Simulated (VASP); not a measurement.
# Ge3W2 (P4/mmm) in VASP: relaxation of cell and atoms with PBE

Aim: the relaxation of cell and atoms of Ge3W2 with PBE.

Everything below comes from runs of VASP 6.6.1. Logs are shortened: lines on timing, memory, paths and dates and some standing lists are left out, and cuts for length are marked.

### Step 1. The cell of the first run

The structure is tetragonal, space group P4/mmm (No. 123). The conventional cell has a = 4.725 Å, b = 4.725 Å, c = 5.327 Å, α = 90.00°, β = 90.00°, γ = 90.00°. Within 3.3 Å of Ge (site symmetry 4mm) lie 2 Ge at 2.52 to 2.81 Å and 4 W at 2.75 Å. Within 3.1 Å of Ge (site symmetry 4/mmm) lie 4 W at 2.36 Å. W (site symmetry mmm) has 6 Ge at 2.36 to 2.75 Å within 3.1 Å.

The cell was generated, and may not be a known phase.

### Step 2. Relaxation of cell and atoms, PBE

Input file INCAR:

```
SYSTEM = Ge3W2
  ALGO = Normal
  EDIFF = 1E-7
  EDIFFG = -0.01
  ENCUT = 600
  GGA = PE
  IBRION = 2
  ISIF = 3
  ISMEAR = 0
  LASPH = .TRUE.
  LCHARG = .FALSE.
  LREAL = .FALSE.
  LWAVE = .FALSE.
  NELM = 80
  NSW = 100
  PREC = Accurate
  SIGMA = 0.1
```

Input file KPOINTS:

```
k-points
0
G
  8 8 8
  0 0 0
```

Input file POSCAR:

```
Ge3W2
1.0
    4.7249259634      0.0000000000      0.0000000000
    0.0000000000      4.7249259634      0.0000000000
    0.0000000000      0.0000000000      5.3268240617
Ge W
3 2
Direct
    0.0000000000      0.0000000000      0.7635035993
    0.0000000000      0.0000000000      0.2364964007
    0.5000000000      0.5000000000      0.5000000000
    0.0000000000      0.5000000000      0.5000000000
    0.5000000000      0.0000000000      0.5000000000
```

Potentials or basis: VASP PAW PBE potentials, release 64 (Ge_d, W_sv).

Started as:

```bash
cat potpaw_PBE.64/Ge_d/POTCAR potpaw_PBE.64/W_sv/POTCAR > POTCAR
mpirun -np 1 vasp_std > vasp.out
```

OUTCAR:

```text
SYSTEM = Ge3W2
   EDIFF = 1E-7
   EDIFFG = -0.01
   ENCUT = 600
   GGA = PE
   IBRION = 2
   ISIF = 3
   ISMEAR = 0
   LASPH = .TRUE.
   LREAL = .FALSE.
   NELM = 80
   NSW = 100
   PREC = Accurate

 ion  position               nearest neighbor table
   1  0.000  0.000  0.764-   2 2.52   4 2.75   5 2.75   4 2.75   5 2.75   2 2.81
   2  0.000  0.000  0.236-   1 2.52   4 2.75   5 2.75   4 2.75   5 2.75   1 2.81
   3  0.500  0.500  0.500-   4 2.36   5 2.36   5 2.36   4 2.36
   4  0.000  0.500  0.500-   3 2.36   3 2.36   1 2.75   1 2.75   2 2.75   2 2.75   5 3.34   5 3.34
                             5 3.34   5 3.34
   5  0.500  0.000  0.500-   3 2.36   3 2.36   1 2.75   2 2.75   1 2.75   2 2.75   4 3.34   4 3.34
                             4 3.34   4 3.34

  LATTYP: Found a simple tetragonal cell.
 ALAT       =     4.7249259634
 C/A-ratio  =     1.1273878370

  Lattice vectors:

 A1 = (   4.7249259634,   0.0000000000,   0.0000000000)
 A2 = (   0.0000000000,   4.7249259634,   0.0000000000)
 A3 = (   0.0000000000,   0.0000000000,   5.3268240617)

Analysis of symmetry for initial positions (statically):
=====================================================================
 Subroutine PRICEL returns:
 Original cell was already a primitive cell.

 Routine SETGRP: Setting up the symmetry group for a
 simple tetragonal supercell.

 Subroutine GETGRP returns: Found 16 space group operations
 (whereof 16 operations were pure point group operations)
 out of a pool of 16 trial point group operations.

The static configuration has the point symmetry D_4h.

Analysis of symmetry for dynamics (positions and initial velocities):
=====================================================================
 Subroutine PRICEL returns:
 Original cell was already a primitive cell.

 Routine SETGRP: Setting up the symmetry group for a
 simple tetragonal supercell.

 Subroutine GETGRP returns: Found 16 space group operations
 (whereof 16 operations were pure point group operations)
 out of a pool of 16 trial point group operations.

The dynamic configuration has the point symmetry D_4h.

 Subroutine INISYM returns: Found 16 space group operations
 (whereof 16 operations are pure point group operations),
 and found     1 'primitive' translations

----------------------------------------------------------------------------------------

                                     Primitive cell

  volume of cell :     118.9209

  direct lattice vectors                    reciprocal lattice vectors
     4.724925963  0.000000000  0.000000000     0.211643528  0.000000000  0.000000000
     0.000000000  4.724925963  0.000000000     0.000000000  0.211643528  0.000000000
     0.000000000  0.000000000  5.326824062     0.000000000  0.000000000  0.187729121

  length of vectors
     4.724925963  4.724925963  5.326824062     0.211643528  0.211643528  0.187729121

  position of ions in fractional coordinates (direct lattice)
     0.000000000  0.000000000  0.763503599
     0.000000000  0.000000000  0.236496401
     0.500000000  0.500000000  0.500000000
     0.000000000  0.500000000  0.500000000
     0.500000000  0.000000000  0.500000000

  ion indices of the primitive-cell ions
   primitive index   ion index
                 1           1
                 2           2
                 3           3
                 4           4
                 5           5

----------------------------------------------------------------------------------------

 KPOINTS: k-points

Automatic generation of k-mesh.
 Grid dimensions read from file:
 generate k-points for:    8    8    8

 Generating k-lattice:

  Cartesian coordinates                     Fractional coordinates (reciprocal lattice)
     0.026455441  0.000000000  0.000000000     0.125000000  0.000000000  0.000000000
     0.000000000  0.026455441  0.000000000     0.000000000  0.125000000  0.000000000
     0.000000000  0.000000000  0.023466140     0.000000000  0.000000000  0.125000000

  Length of vectors
     0.026455441  0.026455441  0.023466140

  Shift w.r.t. Gamma in fractional coordinates (k-lattice)
     0.000000000  0.000000000  0.000000000

 Subroutine IBZKPT returns following result:
 ===========================================

 Found     75 irreducible k-points:

 Following reciprocal coordinates:
            Coordinates               Weight
  0.000000  0.000000  0.000000      1.000000
  0.125000  0.000000  0.000000      4.000000
  0.250000  0.000000  0.000000      4.000000
  0.375000  0.000000  0.000000      4.000000
  0.500000  0.000000  0.000000      2.000000
  0.125000  0.125000  0.000000      4.000000
[... 16 lines left out ...]
  0.375000  0.125000  0.125000     16.000000
  0.500000  0.125000  0.125000      8.000000
 [... further k-points ...]
   k-points           NKPTS =     75   k-points in BZ     NKDIM =     75   number of bands    NBANDS=     42
   number of dos      NEDOS =    301   number of ions     NIONS =      5
   total plane-waves  NPLWV =  76800
   dimension x,y,z NGX =    40 NGY =   40 NGZ =   48
   dimension x,y,z NGXF=    80 NGYF=   80 NGZF=   96
   ions per type =               3   2
   NGX,Y,Z   is equivalent  to a cutoff of  14.07, 14.07, 14.98 a.u.
   NGXF,Y,Z  is equivalent  to a cutoff of  28.15, 28.15, 29.96 a.u.
 SYSTEM =  Ge3W2
   PREC   = accura    normal or accurate (medium, high low for compatibility)
   ISTART =      0    job   : 0-new  1-cont  2-samecut
   ICHARG =      2    charge: 1-file 2-atom 10-const
   ISPIN  =      1    spin polarized calculation?
   LNONCOLLINEAR =      F non collinear calculations
   LSORBIT =      F    spin-orbit coupling
   LASPH  =      T    aspherical Exc in radial PAW
   ENCUT  =  600.0 eV  44.10 Ry    6.64 a.u.   9.44  9.44 10.64*2*pi/ulx,y,z
   NELM   =     80;   NELMIN=  2; NELMDL= -5     # of ELM steps
   EDIFF  = 0.1E-06   stopping-criterion for ELM
   LREAL  =      F    real-space projection
   EDIFFG = -.1E-01   stopping-criterion for IOM
   NSW    =    100    number of steps for IOM
   IBRION =      2    ionic relax: 0-MD 1-quasi-New 2-CG
   NFREE  =      1    steps in history (QN), initial steepest desc. (CG)
   ISIF   =      3    stress and relaxation
   ISYM   =      2    0-nonsym 1-usesym 2-fastsym
   POTIM  = 0.5000    time-step for ionic-motion
   TEBEG  =    0.0;   TEEND  =   0.0 temperature during run
   PSTRESS=    0.0 pullay stress
   NELECT =      70.0000    total number of electrons
   NUPDOWN=      -1.0000    fix difference up-down
   EMIN   =  10.00;   EMAX   =-10.00  energy-range for DOS
   EFERMI =   0.00;   METHOD = LEGACY
   ISMEAR =     0;   SIGMA  =   0.10  broadening in eV -4-tet -1-fermi 0-gaus
   EFERMI_NEDOS =   21; number of points for ismear=-14 and -15
   IALGO  =     38    algorithm
   IMIX   =      4    mixing-type and parameters
     AMIX     =   0.40;   BMIX     =  1.00
     AMIX_MAG =   1.60;   BMIX_MAG =  1.00
  volume/ion in A,a.u.               =      23.78       160.50
  Fermi-wavevector in a.u.,A,eV,Ry     =   1.372002  2.592708 25.611461  1.882389
  Thomas-Fermi vector in A             =   2.497648
   LORBIT       =      0    0 simple, 1 ext, 2 COOP (PROOUT), +10 PAW based schemes
   GGA     = PE    functional components
   LHFCALC =     F    Hartree Fock is set to
   AEXX    =    0.0000 exact exchange contribution
   IVDW    =     0    specifies the selected vdW correction
   LEPSILON=     F    determine dielectric tensor
   LRPA    =     F    only Hartree local field effects (RPA)
 conjugate gradient relaxation of ions
 non-spin polarized calculation
 Gauss-broadening in eV      SIGMA  =   0.10
  energy-cutoff  :      600.00
  volume of cell :      118.92
 maximum number of plane-waves:      4002
 NGX is ok and might be reduce to    40

--------------------------------------- Ionic step        1  -------------------------------------------

 number of electron      69.9999969 magnetization

 Free energy of the ion-electron system (eV)
  ---------------------------------------------------
  ext. energy  EPLUGINS =         0.00000000
  ---------------------------------------------------
  free energy    TOTEN  =       -34.42720617 eV

  energy without entropy =      -34.39569480  energy(sigma->0) =      -34.41145048

------------------------ aborting loop because EDIFF is reached ----------------------------------------

  FORCE on cell =-STRESS in cart. coord.  units (eV):
  Direction    XX          YY          ZZ          XY          YZ          ZX
  --------------------------------------------------------------------------------------
  -------------------------------------------------------------------------------------
  Total        0.2663162      0.2663162      0.2952165      0.0000000      0.0000000      0.0000000
  in kB        3.5879779      3.5879779      3.9773416      0.0000000      0.0000000      0.0000000
  external PRESSURE =       3.7177658 kB  Pullay stress =       0.0000000 kB

 VOLUME and BASIS-vectors are now :
 -----------------------------------------------------------------------------
  energy-cutoff  :      600.00
  volume of cell :      118.92
      direct lattice vectors                 reciprocal lattice vectors
     4.724925963  0.000000000  0.000000000     0.211643528  0.000000000  0.000000000
     0.000000000  4.724925963  0.000000000     0.000000000  0.211643528  0.000000000
     0.000000000  0.000000000  5.326824062     0.000000000  0.000000000  0.187729121
[... 79 lines left out ...]
 POSITION                                       TOTAL-FORCE (eV/Angst)
 -----------------------------------------------------------------------------------
      0.00000      0.00000      4.07296         0.000000      0.000000      0.007169
      4.73027      4.73027      1.26054        -0.000000     -0.000000     -0.007169
      2.36514      2.36514      2.66675        -0.000000      0.000000      0.000000
      0.00000      2.36514      2.66675        -0.000000      0.000000      0.000000
      2.36514      0.00000      2.66675        -0.000000      0.000000      0.000000
 -----------------------------------------------------------------------------------
    total drift:                               -0.000000      0.000000     -0.000000

  FREE ENERGIE OF THE ION-ELECTRON SYSTEM (eV)
  ---------------------------------------------------
  free  energy   TOTEN  =       -34.4277151350 eV

  energy  without entropy=      -34.3960733819  energy(sigma->0) =      -34.41189426

--------------------------------------- Ionic step        4  -------------------------------------------

 number of electron      69.9999970 magnetization

 Free energy of the ion-electron system (eV)
  ---------------------------------------------------
  ext. energy  EPLUGINS =         0.00000000
  ---------------------------------------------------
  free energy    TOTEN  =       -34.42789763 eV

  energy without entropy =      -34.39638742  energy(sigma->0) =      -34.41214252

 E-fermi :   4.6565     XC(G=0): -10.0385

 val. band max:        4.6482861039   @ k =   0.5000   0.1250   0.3750
 cond. band min:       4.6593133048   @ k =   0.0000   0.0000   0.0000
 fundamental gap:      0.0110272009
 Fermi energy:         4.6564935870

 k-point     1 :       0.0000    0.0000    0.0000
  band No.  band energies     occupation
      1     -69.3306      2.00000
      2     -69.3224      2.00000
      3     -33.7372      2.00000
      4     -33.7372      2.00000
      5     -33.5040      2.00000
      6     -33.5040      2.00000
[... 1069 lines left out ...]
     41       8.6562      0.00000
     42       8.8436      0.00000

 [... further k-points ...]

------------------------ aborting loop because EDIFF is reached ----------------------------------------

  FORCE on cell =-STRESS in cart. coord.  units (eV):
  Direction    XX          YY          ZZ          XY          YZ          ZX
  --------------------------------------------------------------------------------------
  -------------------------------------------------------------------------------------
  Total       -0.0222054     -0.0222054      0.0431356      0.0000000     -0.0000000     -0.0000000
  in kB       -0.2979022     -0.2979022      0.5786969      0.0000000     -0.0000000     -0.0000000
  external PRESSURE =      -0.0057025 kB  Pullay stress =       0.0000000 kB

 VOLUME and BASIS-vectors are now :
 -----------------------------------------------------------------------------
  energy-cutoff  :      600.00
  volume of cell :      119.42
      direct lattice vectors                 reciprocal lattice vectors
     4.728439280  0.000000000  0.000000000     0.211486273  0.000000000 -0.000000000
     0.000000000  4.728439280  0.000000000     0.000000000  0.211486273 -0.000000000
     0.000000000  0.000000000  5.341453159     0.000000000 -0.000000000  0.187214971

 POSITION                                       TOTAL-FORCE (eV/Angst)
 -----------------------------------------------------------------------------------
      4.72844      0.00000      4.07952         0.000000      0.000000      0.000364
      0.00000      0.00000      1.26193        -0.000000     -0.000000     -0.000364
      2.36422      2.36422      2.67073        -0.000000      0.000000      0.000000
      4.72844      2.36422      2.67073        -0.000000      0.000000      0.000000
      2.36422      0.00000      2.67073         0.000000      0.000000      0.000000
 -----------------------------------------------------------------------------------
    total drift:                               -0.000000     -0.000000     -0.000000

  FREE ENERGIE OF THE ION-ELECTRON SYSTEM (eV)
  ---------------------------------------------------
  free  energy   TOTEN  =       -34.4278976269 eV

  energy  without entropy=      -34.3963874225  energy(sigma->0) =      -34.41214252

 reached required accuracy - stopping structural energy minimisation
```

It took 13 min on 1 thread of Intel Xeon 6975P-C (Granite Rapids), shared host; peak memory 0.54 GiB.

What came out:

| Item | Value |
| --- | --- |
| Free energy | -34.4279 eV |
| Relaxed volume | 23.88 Å³/atom |
| Relaxed cell | a = 4.728 Å, b = 4.728 Å, c = 5.341 Å, α = 90.00°, β = 90.00°, γ = 90.00° |
| Space group after relaxing (to 0.1 Å) | P4/mmm (No. 123) |
| Energy gained by relaxing | 0.1 meV/atom |
| Ionic steps | 4 |
| Pressure after relaxing | 0.0 GPa |
| Band gap on the k mesh | zero (bands 35 and 36 overlap by 0.83 eV) |

The path:
```csv
step,energy change (eV),largest force (eV/Å),pressure (GPa),volume (Å³)
1,0.0000,0.0381,0.37,118.92
2,0.0003,0.0318,-0.46,119.87
3,-0.0005,0.0072,0.00,119.34
4,-0.0007,0.0004,0.00,119.42
```

Final structure:
```
Ge W
1.0
     4.72844    0.00000    0.00000
     0.00000    4.72844    0.00000
     0.00000    0.00000    5.34145
Ge W
3 2
Cartesian
  4.7284 0.0000 4.0795
  0.0000 0.0000 1.2619
  2.3642 2.3642 2.6707
  4.7284 2.3642 2.6707
  2.3642 0.0000 2.6707
```

Caveat: spin-orbit coupling is left out, which moves the levels of the heavy elements.
